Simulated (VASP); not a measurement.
# Pt (P6_3/mmc) in VASP: relaxation of cell and atoms with LDA

Aim: the relaxation of cell and atoms of Pt with LDA.

All numbers are computed with VASP 6.6.1; they aren't measurements. Logs are shortened: lines on timing, memory, paths and dates and some standing lists are left out, and cuts for length are marked.

**1. The cell of the first run**

Symmetry: P6_3/mmc, No. 194, hexagonal system. The conventional cell has a = 2.761 Å, b = 2.761 Å, c = 4.792 Å, α = 90.00°, β = 90.00°, γ = 120.00°. Pt (site symmetry -6m2) has 12 Pt at 2.76 to 2.88 Å within 3.6 Å.

This isn't the form of Pt at room conditions, which is fcc.

**2. Relaxation of cell and atoms, LDA**

INCAR reads:

```
SYSTEM = Pt
  PREC = Accurate
  ENCUT = 500
  EDIFF = 1E-7
  ISMEAR = 0
  SIGMA = 0.1
  LREAL = .False.
  LASPH = .True.
  NELM = 120
  ALGO = Normal
  ISIF = 3
  LWAVE = .False.
  LCHARG = .False.
  IBRION = 2
  NSW = 100
  EDIFFG = -0.05
  GGA_COMPAT = .False.
  NELMIN = 4
```

KPOINTS reads:

```
regular mesh
0
Gamma
  9 9 4
  0 0 0
```

POSCAR reads:

```
Pt
1.0
    2.7606656158      0.0000000000      0.0000000000
   -1.3803328079      2.3908065546      0.0000000000
    0.0000000000      0.0000000000      4.7921340000
Pt
2
Direct
    0.6666666700      0.3333333300      0.7500000000
    0.3333333300      0.6666666700      0.2500000000
```

Potentials or basis: VASP PAW LDA potentials, release 64 (Pt).

Started as:

```bash
> cat potpaw_LDA.64/Pt/POTCAR > POTCAR
> mpirun -np 1 vasp_std > vasp.out
```

OUTCAR:

```text
SYSTEM = Pt
   PREC = Accurate
   ENCUT = 500
   EDIFF = 1E-7
   ISMEAR = 0
   LREAL = .False.
   LASPH = .True.
   NELM = 120
   ISIF = 3
   IBRION = 2
   NSW = 100
   EDIFFG = -0.05
   NELMIN = 4

 ion  position               nearest neighbor table
   1  0.667  0.333  0.750-   2 2.88   2 2.88   2 2.88   2 2.88   2 2.88   2 2.88
   2  0.333  0.667  0.250-   1 2.88   1 2.88   1 2.88   1 2.88   1 2.88   1 2.88

  LATTYP: Found a hexagonal cell.
 ALAT       =     2.7606656158
 C/A-ratio  =     1.7358618054

  Lattice vectors:

 A1 = (   2.7606656158,   0.0000000000,   0.0000000000)
 A2 = (  -1.3803328079,   2.3908065546,   0.0000000000)
 A3 = (   0.0000000000,   0.0000000000,   4.7921340000)

Analysis of symmetry for initial positions (statically):
=====================================================================
 Subroutine PRICEL returns:
 Original cell was already a primitive cell.

 Routine SETGRP: Setting up the symmetry group for a
 hexagonal supercell.

 Subroutine GETGRP returns: Found 24 space group operations
 (whereof 12 operations were pure point group operations)
 out of a pool of 24 trial point group operations.

The static configuration has the point symmetry D_3d.
 The point group associated with its full space group is D_6h.

Analysis of symmetry for dynamics (positions and initial velocities):
=====================================================================
 Subroutine PRICEL returns:
 Original cell was already a primitive cell.

 Routine SETGRP: Setting up the symmetry group for a
 hexagonal supercell.

 Subroutine GETGRP returns: Found 24 space group operations
 (whereof 12 operations were pure point group operations)
 out of a pool of 24 trial point group operations.

The dynamic configuration has the point symmetry D_3d.
 The point group associated with its full space group is D_6h.

 Subroutine INISYM returns: Found 24 space group operations
 (whereof 12 operations are pure point group operations),
 and found     1 'primitive' translations

----------------------------------------------------------------------------------------

                                     Primitive cell

  volume of cell :      31.6291

  direct lattice vectors                    reciprocal lattice vectors
     2.760665616  0.000000000  0.000000000     0.362231483  0.209134444  0.000000000
    -1.380332808  2.390806555  0.000000000     0.000000000  0.418268888  0.000000000
     0.000000000  0.000000000  4.792134000     0.000000000  0.000000000  0.208675300

  length of vectors
     2.760665616  2.760665616  4.792134000     0.418268888  0.418268888  0.208675300

  position of ions in fractional coordinates (direct lattice)
     0.666666670  0.333333330  0.750000000
     0.333333330  0.666666670  0.250000000

  ion indices of the primitive-cell ions
   primitive index   ion index
                 1           1
                 2           2

----------------------------------------------------------------------------------------

 KPOINTS: regular mesh

Automatic generation of k-mesh.
 Grid dimensions read from file:
 generate k-points for:    9    9    4

 Generating k-lattice:

  Cartesian coordinates                     Fractional coordinates (reciprocal lattice)
     0.040247943  0.023237160  0.000000000     0.111111111  0.000000000  0.000000000
     0.000000000  0.046474321  0.000000000     0.000000000  0.111111111  0.000000000
     0.000000000  0.000000000  0.052168825     0.000000000  0.000000000  0.250000000

  Length of vectors
     0.046474321  0.046474321  0.052168825

  Shift w.r.t. Gamma in fractional coordinates (k-lattice)
     0.000000000  0.000000000  0.000000000

 Subroutine IBZKPT returns following result:
 ===========================================

 Found     36 irreducible k-points:

 Following reciprocal coordinates:
            Coordinates               Weight
  0.000000  0.000000  0.000000      1.000000
  0.111111  0.000000  0.000000      6.000000
  0.222222  0.000000  0.000000      6.000000
  0.333333  0.000000  0.000000      6.000000
  0.444444  0.000000  0.000000      6.000000
  0.111111  0.111111  0.000000      6.000000
[... 16 lines left out ...]
  0.333333  0.222222  0.250000     24.000000
  0.333333  0.333333  0.250000      4.000000
 [... further k-points ...]
   k-points           NKPTS =     36   k-points in BZ     NKDIM =     36   number of bands    NBANDS=     14
   number of dos      NEDOS =    301   number of ions     NIONS =      2
   total plane-waves  NPLWV =  14400
   dimension x,y,z NGX =    20 NGY =   20 NGZ =   36
   dimension x,y,z NGXF=    40 NGYF=   40 NGZF=   72
   ions per type =               2
   NGX,Y,Z   is equivalent  to a cutoff of  12.04, 12.04, 12.49 a.u.
   NGXF,Y,Z  is equivalent  to a cutoff of  24.09, 24.09, 24.98 a.u.
 SYSTEM =  Pt
   PREC   = accura    normal or accurate (medium, high low for compatibility)
   ISTART =      0    job   : 0-new  1-cont  2-samecut
   ICHARG =      2    charge: 1-file 2-atom 10-const
   ISPIN  =      1    spin polarized calculation?
   LNONCOLLINEAR =      F non collinear calculations
   LSORBIT =      F    spin-orbit coupling
   LASPH  =      T    aspherical Exc in radial PAW
   ENCUT  =  500.0 eV  36.75 Ry    6.06 a.u.   5.03  5.03  8.74*2*pi/ulx,y,z
   NELM   =    120;   NELMIN=  4; NELMDL= -5     # of ELM steps
   EDIFF  = 0.1E-06   stopping-criterion for ELM
   LREAL  =      F    real-space projection
   EDIFFG = -.5E-01   stopping-criterion for IOM
   NSW    =    100    number of steps for IOM
   IBRION =      2    ionic relax: 0-MD 1-quasi-New 2-CG
   NFREE  =      1    steps in history (QN), initial steepest desc. (CG)
   ISIF   =      3    stress and relaxation
   ISYM   =      2    0-nonsym 1-usesym 2-fastsym
   POTIM  = 0.5000    time-step for ionic-motion
   TEBEG  =    0.0;   TEEND  =   0.0 temperature during run
   PSTRESS=    0.0 pullay stress
   NELECT =      20.0000    total number of electrons
   NUPDOWN=      -1.0000    fix difference up-down
   EMIN   =  10.00;   EMAX   =-10.00  energy-range for DOS
   EFERMI =   0.00;   METHOD = LEGACY
   ISMEAR =     0;   SIGMA  =   0.10  broadening in eV -4-tet -1-fermi 0-gaus
   EFERMI_NEDOS =   21; number of points for ismear=-14 and -15
   IALGO  =     38    algorithm
   IMIX   =      4    mixing-type and parameters
     AMIX     =   0.40;   BMIX     =  1.00
     AMIX_MAG =   1.60;   BMIX_MAG =  1.00
  volume/ion in A,a.u.               =      15.81       106.72
  Fermi-wavevector in a.u.,A,eV,Ry     =   1.405149  2.655347 26.863944  1.974444
  Thomas-Fermi vector in A             =   2.527639
   LORBIT       =      0    0 simple, 1 ext, 2 COOP (PROOUT), +10 PAW based schemes
   GGA     = CA    functional components
   LHFCALC =     F    Hartree Fock is set to
   AEXX    =    0.0000 exact exchange contribution
   IVDW    =     0    specifies the selected vdW correction
   LEPSILON=     F    determine dielectric tensor
   LRPA    =     F    only Hartree local field effects (RPA)
 conjugate gradient relaxation of ions
 non-spin polarized calculation
 Gauss-broadening in eV      SIGMA  =   0.10
  energy-cutoff  :      500.00
  volume of cell :       31.63
 maximum number of plane-waves:       825
   NGX = 11   NGY = 11   NGZ = 17

--------------------------------------- Ionic step        1  -------------------------------------------

 number of electron      19.9999999 magnetization

 Free energy of the ion-electron system (eV)
  ---------------------------------------------------
  ext. energy  EPLUGINS =         0.00000000
  ---------------------------------------------------
  free energy    TOTEN  =       -14.79220977 eV

  energy without entropy =      -14.76752224  energy(sigma->0) =      -14.77986600

------------------------ aborting loop because EDIFF is reached ----------------------------------------

  FORCE on cell =-STRESS in cart. coord.  units (eV):
  Direction    XX          YY          ZZ          XY          YZ          ZX
  --------------------------------------------------------------------------------------
  -------------------------------------------------------------------------------------
  Total       -3.1112966     -3.1112966     -2.8050232      0.0000000      0.0000000      0.0000000
  in kB     -157.6031143   -157.6031142   -142.0887985      0.0000000      0.0000000      0.0000000
  external PRESSURE =    -152.4316757 kB  Pullay stress =       0.0000000 kB
[... 165 lines left out ...]
  energy  without entropy=      -14.8617022310  energy(sigma->0) =      -14.87321394

--------------------------------------- Ionic step        6  -------------------------------------------

 number of electron      20.0000002 magnetization

 Free energy of the ion-electron system (eV)
  ---------------------------------------------------
  ext. energy  EPLUGINS =         0.00000000
  ---------------------------------------------------
  free energy    TOTEN  =       -14.88495024 eV

  energy without entropy =      -14.86230138  energy(sigma->0) =      -14.87362581

 E-fermi :  11.3406     XC(G=0): -13.7553

 val. band max:       11.3300086308   @ k =   0.2222   0.0000   0.0000
 cond. band min:      11.3821766044   @ k =   0.3333   0.0000   0.0000
 fundamental gap:      0.0521679736
 Fermi energy:        11.3406196641

 k-point     1 :       0.0000    0.0000    0.0000
  band No.  band energies     occupation
      1       0.9929      2.00000
      2       3.6763      2.00000
      3       7.0020      2.00000
      4       7.5726      2.00000
      5       7.5726      2.00000
      6       7.9809      2.00000
      7       7.9809      2.00000
      8       9.3600      2.00000
      9       9.3600      2.00000
     10      10.3781      2.00000
     11      11.1219      1.99802
     12      11.1219      1.99802
     13      16.4287      0.00000
     14      26.3442      0.00000
[... 375 lines left out ...]
 k-point    24 :       0.3333    0.3333    0.2500
  band No.  band energies     occupation
      1       5.7442      2.00000
      2       5.9488      2.00000
      3       5.9488      2.00000
      4       6.6624      2.00000
      5       7.3286      2.00000
      6       7.3286      2.00000
      7       8.4730      2.00000
      8       9.7625      2.00000
      9      10.8576      2.00000
     10      10.8576      2.00000
     11      16.4663      0.00000
     12      16.4663      0.00000
     13      18.4949      0.00000
     14      21.0017      0.00000

 [... further k-points ...]

------------------------ aborting loop because EDIFF is reached ----------------------------------------

  FORCE on cell =-STRESS in cart. coord.  units (eV):
  Direction    XX          YY          ZZ          XY          YZ          ZX
  --------------------------------------------------------------------------------------
  -------------------------------------------------------------------------------------
  Total        0.0077478      0.0077478      0.0200132      0.0000000     -0.0000000     -0.0000000
  in kB        0.4166835      0.4166835      1.0763258      0.0000000     -0.0000000     -0.0000000
  external PRESSURE =       0.6365643 kB  Pullay stress =       0.0000000 kB
[... 17 lines left out ...]
  FREE ENERGIE OF THE ION-ELECTRON SYSTEM (eV)
  ---------------------------------------------------
  free  energy   TOTEN  =       -14.8849502370 eV

  energy  without entropy=      -14.8623013788  energy(sigma->0) =      -14.87362581

 reached required accuracy - stopping structural energy minimisation
```

Run time: 49 s. Hardware: 1 thread of Intel Xeon 8481C, shared host; peak memory 0.14 GiB.

What came out:

```yaml
Free_energy: -14.8850 eV
Relaxed_volume: 14.90 Å³/atom
Relaxed_cell: a = 2.708 Å, b = 2.708 Å, c = 4.692 Å, α = 90.00°, β = 90.00°, γ = 120.00°
Space_group_after_relaxing_to_0.1_Å: P6_3/mmc (No. 194)
Energy_gained_by_relaxing: 46.4 meV/atom
Ionic_steps: 6
Pressure_after_relaxing: 0.1 GPa
Band_gap_on_the_k_mesh: zero (bands 10 and 11 overlap by 1.25 eV)
```

Step by step:
| step | energy change (eV) | largest force (eV/Å) | pressure (GPa) | volume (Å³) |
| --- | --- | --- | --- | --- |
| 1 | 0.0000 | 0.0000 | -15.24 | 31.63 |
| 2 | 0.8546 | 0.0000 | 78.47 | 25.23 |
| 3 | -0.0921 | 0.0000 | -1.18 | 29.92 |
| 4 | -0.0925 | 0.0000 | -0.32 | 29.84 |
| 5 | -0.0925 | 0.0000 | 0.03 | 29.80 |
| 6 | -0.0927 | 0.0000 | 0.06 | 29.79 |

Final structure:
```
Pt
1.0
     2.70777    0.00000    0.00000
    -1.35388    2.34499    0.00000
     0.00000    0.00000    4.69171
Pt
2
Direct
  0.66667 0.33333 0.75000
  0.33333 0.66667 0.25000
```

Caveat: spin-orbit coupling is left out, which moves the levels of the heavy elements.

The gap in the log of VASP goes by the Fermi energy; the results here count the filled bands.